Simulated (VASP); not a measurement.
Here is a VASP 6.6.1 calculation.

Contents of INCAR:

```
ALGO = Normal
EDIFF = 1E-7
EDIFFG = -0.08
ENCUT = 500
GGA = PE
GGA_COMPAT = F
IBRION = 2
ISIF = 3
ISMEAR = 0
LASPH = T
LCHARG = F
LREAL = F
LWAVE = F
NELM = 120
NELMIN = 4
NSW = 36
PREC = Accurate
SIGMA = 0.15
```

KPOINTS

```
k-points
0
Gamma
  4 4 4
```

File POSCAR:

```
Ga2S
1.0
    3.8400819300      0.0000000000      0.0000000000
   -1.9200409700      3.3256085100      0.0000000000
    0.0000000000      0.0000000000      4.0974984000
Ga S
2 1
Direct
    0.3333333300      0.6666666700      0.5000000000
    0.6666666700      0.3333333300      0.5000000000
    0.0000000000      0.0000000000      0.0000000000
```

Potentials or basis: VASP PAW PBE potentials, release 64 (Ga_d, S).

The run is started by

```bash
$ cat potpaw_PBE.64/Ga_d/POTCAR potpaw_PBE.64/S/POTCAR > POTCAR
$ mpirun -np 1 vasp_std > vasp.out
```

(1) Predict the relaxed cell.

(2) What does it give for the relaxed volume?

(3) Predict the band gap on the k mesh.

Results:

(1) a = 4.363 Å, b = 4.363 Å, c = 3.713 Å, α = 90.00°, β = 90.00°, γ = 120.00°.

(2) 20.41 Å³/atom.

(3) zero (bands 16 and 17 overlap by 1.17 eV).

Caveat: the k points lie up to 0.42 Å⁻¹ apart in the final cell, too coarse for converged energies and pressures of a metal; the volume moved by over 15 % at a fixed basis, so the end points are rough.

Run time: the PBE cell relaxation behind this (3 atoms in its input) took 2.7 min of wall time on one MPI rank of Intel Xeon (Emerald Rapids). The host was shared with other jobs.
